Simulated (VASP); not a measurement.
# Si16F (a cell with a defect) in VASP: further runs

Runs on Si16F (a cell with a defect). Level: LDA. Tasks: single point.

All numbers are computed with VASP 6.6.1; they aren't measurements. Logs are shortened: lines on timing, memory, paths and dates and some standing lists are left out, and cuts for length are marked.

## (1) The cell of the first run

The cell holds a defect, 17 atoms: a = 7.679 Å, b = 7.679 Å, c = 7.679 Å, α = 60.00°, β = 60.00°, γ = 60.00°.

## (2) Single point, LDA

INCAR reads:

```
SYSTEM = Si16F
ALGO     = Normal         ! electronic algorithm
EDIFF    = 1E-6           ! SCF threshold, eV
ENCUT    = 520            ! plane-wave cutoff, eV
GGA      = CA             ! functional
GGA_COMPAT= .False.      
ISIF     = 2              ! what is computed and relaxed
ISMEAR   = 0              ! smearing method
LASPH    = .True.         ! aspherical terms in the spheres
LCHARG   = .False.        ! write CHGCAR
LREAL    = .False.        ! projectors in reciprocal space
LWAVE    = .False.        ! write WAVECAR
NBANDS   = 50             ! bands
NELECT   = 72.0         
NELM     = 120            ! most SCF steps
PREC     = Accurate       ! precision mode
SIGMA    = 0.05           ! smearing width, eV
```

KPOINTS reads:

```
k-points
0
Gamma
  2 2 2
  0 0 0
```

POSCAR reads:

```
Si16F
1.0
    0.0000000000      5.4300000000      5.4300000000
    5.4300000000      0.0000000000      5.4300000000
    5.4300000000      5.4300000000      0.0000000000
Si F
16 1
Direct
    0.0091523824     -0.0029717331     -0.0036593859
    0.1348676778      0.1220760635      0.1214051518
    0.0096938561     -0.0001721978      0.4945995367
    0.1347003065      0.1220968256      0.6205064114
    0.0098408364      0.4952685195     -0.0008766259
    0.1349725144      0.6212010058      0.1212747755
    0.0096406380      0.4953052952      0.4945180073
    0.1356239535      0.6214465517      0.6207661201
    0.5104143220     -0.0039057636     -0.0045777316
    0.6341865592      0.1214810086      0.1214630917
    0.5102424606     -0.0038536485      0.4966487539
    0.6366129037      0.1223821959      0.6197192068
    0.5105819844      0.4965657750     -0.0043189434
    0.6366886701      0.6204203337      0.1214813965
    0.5140110985      0.4953450745      0.4944727910
    0.6364823781      0.6204809579      0.6199045460
    0.3875458584      0.8711473361      0.8699842979
```

Potentials or basis: VASP PAW LDA potentials, release 64 (Si, F).

Launch:

```console
cat potpaw_LDA.64/Si/POTCAR potpaw_LDA.64/F/POTCAR > POTCAR
mpirun -np 1 vasp_std > vasp.out
```

OUTCAR:

```text
SYSTEM = Si16F
   EDIFF = 1E-6
   ENCUT = 520
   GGA = CA
   ISIF = 2
   ISMEAR = 0
   LASPH = .True.
   LREAL = .False.
   NELECT = 72.0
   NELM = 120
   PREC = Accurate

 ion  position               nearest neighbor table
   1  0.009  0.997  0.996-  10 2.35   6 2.36   2 2.36   4 2.36  17 2.37
   2  0.135  0.122  0.121-   5 2.34   3 2.34   9 2.35   1 2.36
   3  0.010  1.000  0.495-  12 2.34   4 2.34   2 2.34   8 2.37
   4  0.135  0.122  0.621-   3 2.34   7 2.34  11 2.35   1 2.36
   5  0.010  0.495  0.999-  14 2.34   2 2.34   6 2.34   8 2.37
   6  0.135  0.621  0.121-   5 2.34   7 2.34  13 2.36   1 2.36
   7  0.010  0.495  0.495-  16 2.34   4 2.34   6 2.34   8 2.37
   8  0.136  0.621  0.621-   5 2.37   7 2.37   3 2.37  15 2.37
   9  0.510  0.996  0.995-  17 2.34  10 2.35   2 2.35  14 2.36  12 2.36
  10  0.634  0.121  0.121-   1 2.35  13 2.35  11 2.35   9 2.35
  11  0.510  0.996  0.497-  17 2.34  10 2.35   4 2.35  16 2.36  12 2.36
  12  0.637  0.122  0.620-  15 2.34   3 2.34  11 2.36   9 2.36
  13  0.511  0.497  0.996-  17 2.35  10 2.35   6 2.36  14 2.36  16 2.36
  14  0.637  0.620  0.121-  15 2.34   5 2.34   9 2.36  13 2.36
  15  0.514  0.495  0.494-  12 2.34  14 2.34  16 2.34   8 2.37
  16  0.636  0.620  0.620-  15 2.34   7 2.34  11 2.36  13 2.36
  17  0.388  0.871  0.870-   9 2.34  11 2.34  13 2.35   1 2.37

  LATTYP: Found a face centered cubic cell.
 ALAT       =    10.8600000000

  Lattice vectors:

 A1 = (   0.0000000000,   5.4300000000,   5.4300000000)
 A2 = (   5.4300000000,   0.0000000000,   5.4300000000)
 A3 = (   5.4300000000,   5.4300000000,   0.0000000000)

Analysis of symmetry for initial positions (statically):
=====================================================================
 Subroutine PRICEL returns:
 Original cell was already a primitive cell.

 Routine SETGRP: Setting up the symmetry group for a
 face centered cubic supercell.

 Subroutine GETGRP returns: Found  1 space group operations
 (whereof  1 operations were pure point group operations)
 out of a pool of 48 trial point group operations.

The static configuration has the point symmetry C_1 .

Analysis of symmetry for dynamics (positions and initial velocities):
=====================================================================
 Subroutine PRICEL returns:
 Original cell was already a primitive cell.

 Routine SETGRP: Setting up the symmetry group for a
 face centered cubic supercell.

 Subroutine GETGRP returns: Found  1 space group operations
 (whereof  1 operations were pure point group operations)
 out of a pool of 48 trial point group operations.

The dynamic configuration has the point symmetry C_1 .

 Subroutine INISYM returns: Found  1 space group operations
 (whereof  1 operations are pure point group operations),
 and found     1 'primitive' translations

----------------------------------------------------------------------------------------

                                     Primitive cell

  volume of cell :     320.2060

  direct lattice vectors                    reciprocal lattice vectors
     0.000000000  5.430000000  5.430000000    -0.092081031  0.092081031  0.092081031
     5.430000000  0.000000000  5.430000000     0.092081031 -0.092081031  0.092081031
     5.430000000  5.430000000  0.000000000     0.092081031  0.092081031 -0.092081031

  length of vectors
     7.679179644  7.679179644  7.679179644     0.159489025  0.159489025  0.159489025

  position of ions in fractional coordinates (direct lattice)
     0.009152382  0.997028267  0.996340614
     0.134867678  0.122076064  0.121405152
     0.009693856  0.999827802  0.494599537
     0.134700307  0.122096826  0.620506411
     0.009840836  0.495268520  0.999123374
     0.134972514  0.621201006  0.121274775
[... 9 lines left out ...]
     0.636482378  0.620480958  0.619904546
     0.387545858  0.871147336  0.869984298

  ion indices of the primitive-cell ions
   primitive index   ion index
                 1           1
                 2           2
                 3           3
                 4           4
                 5           5
                 6           6
[... 9 lines left out ...]
                16          16
                17          17

----------------------------------------------------------------------------------------

 KPOINTS: k-points

Automatic generation of k-mesh.
 Grid dimensions read from file:
 generate k-points for:    2    2    2

 Generating k-lattice:

  Cartesian coordinates                     Fractional coordinates (reciprocal lattice)
    -0.046040516  0.046040516  0.046040516     0.500000000  0.000000000  0.000000000
     0.046040516 -0.046040516  0.046040516     0.000000000  0.500000000  0.000000000
     0.046040516  0.046040516 -0.046040516     0.000000000  0.000000000  0.500000000

  Length of vectors
     0.079744512  0.079744512  0.079744512

  Shift w.r.t. Gamma in fractional coordinates (k-lattice)
     0.000000000  0.000000000  0.000000000

 Subroutine IBZKPT returns following result:
 ===========================================

 Found      8 irreducible k-points:

 Following reciprocal coordinates:
            Coordinates               Weight
  0.000000  0.000000  0.000000      1.000000
  0.500000  0.000000  0.000000      1.000000
  0.000000  0.500000  0.000000      1.000000
  0.000000  0.000000  0.500000      1.000000
  0.500000  0.500000  0.500000      1.000000
  0.500000  0.500000  0.000000      1.000000
  0.000000  0.500000  0.500000      1.000000
  0.500000  0.000000  0.500000      1.000000
   k-points           NKPTS =      8   k-points in BZ     NKDIM =      8   number of bands    NBANDS=     50
   number of dos      NEDOS =    301   number of ions     NIONS =     17
   total plane-waves  NPLWV = 216000
   dimension x,y,z NGX =    60 NGY =   60 NGZ =   60
   dimension x,y,z NGXF=   120 NGYF=  120 NGZF=  120
   ions per type =              16   1
   NGX,Y,Z   is equivalent  to a cutoff of  12.99, 12.99, 12.99 a.u.
   NGXF,Y,Z  is equivalent  to a cutoff of  25.98, 25.98, 25.98 a.u.
 SYSTEM =  Si16F
   PREC   = accura    normal or accurate (medium, high low for compatibility)
   ISTART =      0    job   : 0-new  1-cont  2-samecut
   ICHARG =      2    charge: 1-file 2-atom 10-const
   ISPIN  =      1    spin polarized calculation?
   LNONCOLLINEAR =      F non collinear calculations
   LSORBIT =      F    spin-orbit coupling
   LASPH  =      T    aspherical Exc in radial PAW
   ENCUT  =  520.0 eV  38.22 Ry    6.18 a.u.  14.28 14.28 14.28*2*pi/ulx,y,z
   NELM   =    120;   NELMIN=  2; NELMDL= -5     # of ELM steps
   EDIFF  = 0.1E-05   stopping-criterion for ELM
   LREAL  =      F    real-space projection
[... 7 lines left out ...]
   TEBEG  =    0.0;   TEEND  =   0.0 temperature during run
   PSTRESS=    0.0 pullay stress
   NELECT =      72.0000    total number of electrons
   NUPDOWN=      -1.0000    fix difference up-down
   EMIN   =  10.00;   EMAX   =-10.00  energy-range for DOS
   EFERMI =   0.00;   METHOD = LEGACY
   ISMEAR =     0;   SIGMA  =   0.05  broadening in eV -4-tet -1-fermi 0-gaus
   EFERMI_NEDOS =   21; number of points for ismear=-14 and -15
   IALGO  =     38    algorithm
   IMIX   =      4    mixing-type and parameters
     AMIX     =   0.40;   BMIX     =  1.00
     AMIX_MAG =   1.60;   BMIX_MAG =  1.00
  volume/ion in A,a.u.               =      18.84       127.11
  Fermi-wavevector in a.u.,A,eV,Ry     =   0.995503  1.881228 13.483726  0.991026
  Thomas-Fermi vector in A             =   2.127527
   LORBIT       =      0    0 simple, 1 ext, 2 COOP (PROOUT), +10 PAW based schemes
   GGA     = CA    functional components
   LHFCALC =     F    Hartree Fock is set to
   AEXX    =    0.0000 exact exchange contribution
   IVDW    =     0    specifies the selected vdW correction
   LEPSILON=     F    determine dielectric tensor
   LRPA    =     F    only Hartree local field effects (RPA)
 non-spin polarized calculation
 Gauss-broadening in eV      SIGMA  =   0.05
  energy-cutoff  :      520.00
  volume of cell :      320.21
 maximum number of plane-waves:      8646
 NGX is ok and might be reduce to    60

 number of electron      72.0000004 magnetization

 Free energy of the ion-electron system (eV)
  ---------------------------------------------------
  ext. energy  EPLUGINS =         0.00000000
  ---------------------------------------------------
  free energy    TOTEN  =       -91.87863949 eV

  energy without entropy =      -91.87863949  energy(sigma->0) =      -91.87863949

 E-fermi :   6.2568     XC(G=0):  -9.7967

 val. band max:        5.9642606088   @ k =   0.0000   0.0000   0.0000
 cond. band min:       6.4933078101   @ k =   0.0000   0.0000   0.0000
 fundamental gap:      0.5290472013
 Fermi energy:         6.2568136336

 k-point     1 :       0.0000    0.0000    0.0000
  band No.  band energies     occupation
      1     -17.1461      2.00000
      2      -5.9123      2.00000
      3      -3.8980      2.00000
      4      -3.8961      2.00000
      5      -3.8888      2.00000
      6      -3.5346      2.00000
[... 40 lines left out ...]
     47       8.4729      0.00000
     48       8.4756      0.00000

 k-point     2 :       0.5000    0.0000    0.0000
  band No.  band energies     occupation
      1     -17.1461      2.00000
      2      -5.3245      2.00000
      3      -5.0165      2.00000
      4      -3.6043      2.00000
      5      -3.6011      2.00000
      6      -3.3827      2.00000
[... 40 lines left out ...]
     47       9.6781      0.00000
     48       9.6801      0.00000

 k-point     3 :       0.0000    0.5000    0.0000
  band No.  band energies     occupation
      1     -17.1461      2.00000
      2      -5.3256      2.00000
      3      -5.0182      2.00000
      4      -3.6043      2.00000
      5      -3.5915      2.00000
      6      -3.3829      2.00000
[... 244 lines left out ...]
     47      10.0910      0.00000
     48      10.3705      0.00000

 k-point     8 :       0.5000    0.0000    0.5000
  band No.  band energies     occupation
      1     -17.1460      2.00000
      2      -5.0059      2.00000
      3      -4.8542      2.00000
      4      -4.1643      2.00000
      5      -4.1611      2.00000
      6      -3.9381      2.00000
[... 40 lines left out ...]
     47      10.0908      0.00000
     48      10.3706      0.00000
 [bands above 48 left out]

------------------------ aborting loop because EDIFF is reached ----------------------------------------

  FORCE on cell =-STRESS in cart. coord.  units (eV):
  Direction    XX          YY          ZZ          XY          YZ          ZX
  --------------------------------------------------------------------------------------
  -------------------------------------------------------------------------------------
  Total       11.5345324     11.5367290     11.5388588     -0.0006748     -0.0037466      0.0049742
  in kB       57.7139887     57.7249797     57.7356365     -0.0033762     -0.0187465      0.0248888
  external PRESSURE =      57.7248683 kB  Pullay stress =       0.0000000 kB

 VOLUME and BASIS-vectors are now :
 -----------------------------------------------------------------------------
  energy-cutoff  :      520.00
  volume of cell :      320.21
      direct lattice vectors                 reciprocal lattice vectors
     0.000000000  5.430000000  5.430000000    -0.092081031  0.092081031  0.092081031
     5.430000000  0.000000000  5.430000000     0.092081031 -0.092081031  0.092081031
     5.430000000  5.430000000  0.000000000     0.092081031  0.092081031 -0.092081031

 POSITION                                       TOTAL-FORCE (eV/Angst)
 -----------------------------------------------------------------------------------
     10.82399      5.45983      5.46356        -0.001708     -0.000846     -0.002858
      1.32210      1.39156      1.39520         0.003798     -0.000043     -0.000309
      8.11474      2.73831      5.48170        -0.001503     -0.000159     -0.000578
      4.03234      4.10077      1.39441         0.000644     -0.004761      0.000721
      8.11455      5.47868      2.74274         0.000824     -0.003263     -0.001720
      4.03164      1.39142      4.10602         0.000339      0.001295     -0.006218
[... 9 lines left out ...]
      6.73529      6.82218      6.82531         0.001892      0.003598      0.000711
      9.45434      6.82839      6.83470         0.009304     -0.009626     -0.011219
 -----------------------------------------------------------------------------------
    total drift:                                0.000026      0.000074      0.000025

  FREE ENERGIE OF THE ION-ELECTRON SYSTEM (eV)
  ---------------------------------------------------
  free  energy   TOTEN  =       -91.8786394885 eV

  energy  without entropy=      -91.8786394885  energy(sigma->0) =      -91.87863949
```

Run time: 3.2 min. Hardware: 1 thread of Intel Xeon 8481C, shared host; peak memory 0.4 GiB.

Results:

| Property | Result |
| --- | --- |
| Free energy | -91.8786 eV |
| Largest force | 0.017 eV/Å |

Forces on the atoms (eV/Å):
```
Si  -0.002 -0.001 -0.003
Si   0.004  0.000  0.000
Si  -0.002  0.000 -0.001
Si   0.001 -0.005  0.001
Si   0.001 -0.003 -0.002
Si   0.000  0.001 -0.006
Si   0.002 -0.001  0.000
Si  -0.001  0.000  0.001
Si   0.005  0.010  0.010
Si  -0.002  0.001  0.002
Si  -0.011 -0.004  0.010
Si  -0.001  0.003 -0.005
Si  -0.006  0.006  0.000
Si  -0.002 -0.003  0.002
Si   0.003  0.002  0.002
Si   0.002  0.004  0.001
F    0.009 -0.010 -0.011
```

Caveat: the k points lie up to 0.50 Å⁻¹ apart; the cell carries a net charge on a neutralising background, which shifts energy and pressure; the cell is charged against a uniform background, so pressure and absolute levels hang on convention.

(Part 1 of 2 ends here.)
